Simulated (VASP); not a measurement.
Write the native input for VASP 6.6.1 that does the following.

```yaml
Task: single point
Functional: PBE
Potentials_or_basis: VASP PAW PBE potentials, release 64 (Si, O)
Cutoff: 520 eV
k_mesh: 1 × 1 × 1
Occupations: fermi-dirac, width 0.01 eV
Spin: no spin polarisation
Dipole_correction: no
Further_INCAR_settings: LREAL = Auto; ALGO = Normal; EDIFF = 1e-06; NBANDS = 123
```

The structure of Si12O25 (a cell with a defect) lies in POSCAR:

```
Si12O25
1.0
   -2.5104095100      4.3481568300      5.5092742100
    5.0208190300      0.0000000000      5.5092742100
    5.0208190300      8.6963136500      0.0000000000
Si O
12 25
Direct
    0.3883507297      0.9452875433      0.0493137043
    0.9298934675      0.4177568572      0.2900093659
   -0.0059065486      0.0033325297      0.2720525042
    0.4707012334      0.5244293462      0.0363791302
    0.1476829698      0.5597519749      0.4244180736
    0.5861529190      0.0847754613      0.2117289162
    0.3996622834      0.9283970785      0.5441746285
    0.9480240996      0.4155361618      0.7624777985
   -0.0066409524     -0.0055538074      0.7728630968
    0.5243603731      0.5041952350      0.5068974166
    0.0893499161      0.5675116801      0.9586775873
    0.5831873203      0.0755472224      0.7137903135
    0.1168640446      0.4642949179      0.3114593465
    0.5521802120      0.9860370454      0.1026698431
    0.0688367250      0.7976956606      0.3853294151
    0.5580090582      0.3213158262      0.1440452207
    0.1679225074      0.0531519800      0.1243769946
    0.7307089929      0.5301977445      0.3865132640
    0.3776924914      0.4948994678      0.4217947738
    0.8079922666      0.9894223968      0.2296254531
    0.3886602059      0.7109766176      0.1079824867
    0.9316391659      0.1848041867      0.3471087131
    0.4301407445      0.0387475688      0.3706085977
    0.9379167583      0.4996458452      0.1163741488
    0.0697481090      0.4794343858      0.8380755219
    0.5508739673      0.9738293238      0.6064542984
    0.0454498643      0.8047153469      0.9046736620
    0.5513186519      0.3109826954      0.6416466098
    0.1740081925      0.0079120963      0.6267098898
    0.7161649784      0.5409186975      0.7761008820
    0.3145233666      0.4874340633      0.9741660728
    0.8050374232      0.9865303864      0.7309553273
    0.4337836225      0.6943441432      0.5722812745
    0.9490719870      0.1850752648      0.8333594426
    0.4256297972      0.0337141661      0.8731976760
    1.0309558845      0.4601248547      0.5874771254
    0.6500462740     -0.3833248480      0.9051158451
```

These files were run (other wordings do the same):

INCAR

```
  PREC = Accurate
  ENCUT = 520
  EDIFF = 1E-6
  ISMEAR = -1
  SIGMA = 0.01
  LREAL = Auto
  LASPH = T
  NELM = 120
  ALGO = Normal
  ISIF = 2
  LWAVE = F
  LCHARG = F
  GGA = PE
  NBANDS = 123
  GGA_COMPAT = F
```

KPOINTS

```
regular mesh
0
Gamma
  1 1 1
```

Potentials or basis: VASP PAW PBE potentials, release 64 (Si, O).

Run with:

```console
$ cat potpaw_PBE.64/Si/POTCAR potpaw_PBE.64/O/POTCAR > POTCAR
$ mpirun -np 1 vasp_gam > vasp.out
```

Results of the run:

```yaml
Pressure: 1.2 GPa
Largest_force: 0.181 eV/Å
Band_gap_on_the_k_mesh: 4.75 eV
```

Caveat: the k points lie up to 0.92 Å⁻¹ apart.

Wall time 2.6 min on 1 thread of Intel Xeon 8481C, with other jobs on the host, peak memory 0.5 GiB.
